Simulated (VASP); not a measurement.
The system is Cd3N2.

```
Cd N
1.0
     5.11746    0.00000    0.00000
    -2.55873    4.43185    0.00000
     0.00000    0.00000    4.19128
Cd N
3 2
Direct
  0.82582 0.17418 0.00000
  0.82582 0.65163 0.00000
  0.34837 0.17418 0.00000
  0.00000 0.00000 0.50000
  0.66667 0.33333 0.50000
```

The cell was generated, and may not be a known phase.

| Item | Value |
| --- | --- |
| Program | VASP 6.6.1 |
| Task | relaxation of cell and atoms |
| Functional | PBE |
| Potentials or basis | VASP PAW PBE potentials, release 64 (Cd, N) |
| Cutoff | 600 eV |
| k mesh | 3 × 3 × 3 |
| Occupations | gaussian, width 0.15 eV |
| Spin | no spin polarisation |

At the start: pressure 10.6 GPa; volume 19.01 Å³/atom.

Task: Where does the relaxation end?

Result: Over 10 steps the energy falls by 1088.3 meV/atom and the volume is 21.14 Å³/atom (+11.2 %); space group P-6m2 (No. 187, to 0.1 Å) before, P6/mmm (No. 191, to 0.1 Å).

Step by step:
```tsv
step	energy change (eV)	largest force (eV/Å)	pressure (GPa)	volume (Å³)
1	0.0000	3.4802	10.63	95.06
2	-3.7382	2.0308	-3.62	110.84
3	-3.9276	2.3449	-4.00	113.30
4	-3.9959	2.8978	-3.59	117.78
5	-4.0062	2.6549	-3.96	115.71
6	-5.1765	1.3096	-1.32	109.71
7	-5.1782	1.2607	-1.07	109.41
8	-5.4103	0.4251	-0.87	106.93
9	-5.4410	0.0944	-0.35	105.57
10	-5.4413	0.0445	-0.40	105.70
```

Final structure:
```cif
data_structure
_symmetry_space_group_name_H-M 'P 1'
_symmetry_Int_Tables_number 1
_cell_length_a 6.2827
_cell_length_b 6.2827
_cell_length_c 3.0919
_cell_angle_alpha 90.000
_cell_angle_beta 90.000
_cell_angle_gamma 120.000
_cell_volume 105.70
loop_
_atom_site_label
_atom_site_type_symbol
_atom_site_fract_x
_atom_site_fract_y
_atom_site_fract_z
_atom_site_occupancy
Cd1 Cd 0.83307 0.16693 0.00000 1
Cd2 Cd 0.83307 0.66614 0.00000 1
Cd3 Cd 0.33386 0.16693 0.00000 1
N1 N 0.00000 0.00000 0.50000 1
N2 N 0.66667 0.33333 0.50000 1
```

Caveat: the k points lie up to 0.68 Å⁻¹ apart in the final cell; a cell axis changed by over 15 % at a fixed basis, so the end point is rough; the relaxation stopped at a loose force limit of 0.08 eV/Å, so its end isn't a converged minimum.

Run time: the PBE cell relaxation behind this (5 atoms in its input) took 4.1 min (wall time) on one MPI rank of Intel Xeon 8481C. Launch command: `mpirun -np 1 vasp_std > vasp.out`. The host was shared with other jobs, which can slow a run.
